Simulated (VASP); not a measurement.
GaN: elastic constants with LDA

The system is GaN.

```
Ga N
1.0
     3.11802    0.00000    0.00000
    -1.55901    2.70028    0.00000
     0.00000    0.00000    5.08387
Ga N
2 2
Direct
  0.33333 0.66667 0.99936
  0.66667 0.33333 0.49936
  0.33333 0.66667 0.37564
  0.66667 0.33333 0.87564
```

```json
{
 "Program": "VASP 6.6.1",
 "Task": "elastic constants",
 "Functional": "LDA",
 "Potentials or basis": "VASP PAW LDA potentials, release 64 (Ga_d, N)",
 "Cutoff": "600 eV",
 "k mesh": "8 × 8 × 4",
 "Occupations": "gaussian, width 0.01 eV",
 "Spin": "no spin polarisation",
 "Dipole correction": "no",
 "Ions in elastic constants": "relaxed",
 "Further INCAR settings": "ALGO = Normal; EDIFF = 1e-08; IBRION = 6; POTIM = 0.015; NSW = 1; ISIF = 3"
}
```

```json
{
 "Voigt bulk modulus": "236 GPa",
 "Highest phonon frequency at Γ, LO-TO splitting left out": "732 cm⁻¹"
}
```

Phonon frequencies in cm⁻¹ (negative: imaginary):
```csv
q point,frequencies
"(0.000, 0.000, 0.000)",0 0 0 137 137 349 572 593 593 604 604 732
```

Elastic tensor in Voigt notation (GPa, in the Cartesian axes of the cell as first typed):
```
400 174 133   0   0   0
174 400 133   0   0   0
133 133 450   0   0   0
  0   0   0  95   0   0
  0   0   0   0  95   0
  0   0   0   0   0 113
```

Clamped-ion elastic tensor (GPa):
```
493 134  82   0   0   0
134 493  82   0   0   0
 82  82 545   0   0   0
  0   0   0 121   0   0
  0   0   0   0 121   0
  0   0   0   0   0 179
```

It took 37 min on 1 thread of Oxide Virtual Turin-like Processor, with other jobs on the host, peak memory 0.3 GiB.

Note on the elastic constants: the cell is under a pressure of 8.1 GPa, the mean of the first three numbers on OUTCAR's first "in kB" line. With IBRION = 6, VASP's tables follow a convention in which the nine constants of the upper-left block (C11, C12, …, C33) lack the cell's pressure, while stability, moduli and sound speeds follow from the slopes of stress against strain, which include it. So 8.1 GPa was added to those nine, and the others, such as C44, are unchanged. That makes C11 400 GPa in place of 392, and the Voigt bulk modulus 236 GPa in place of 228.

Caveat: the cell is under stress, which shifts elastic constants.
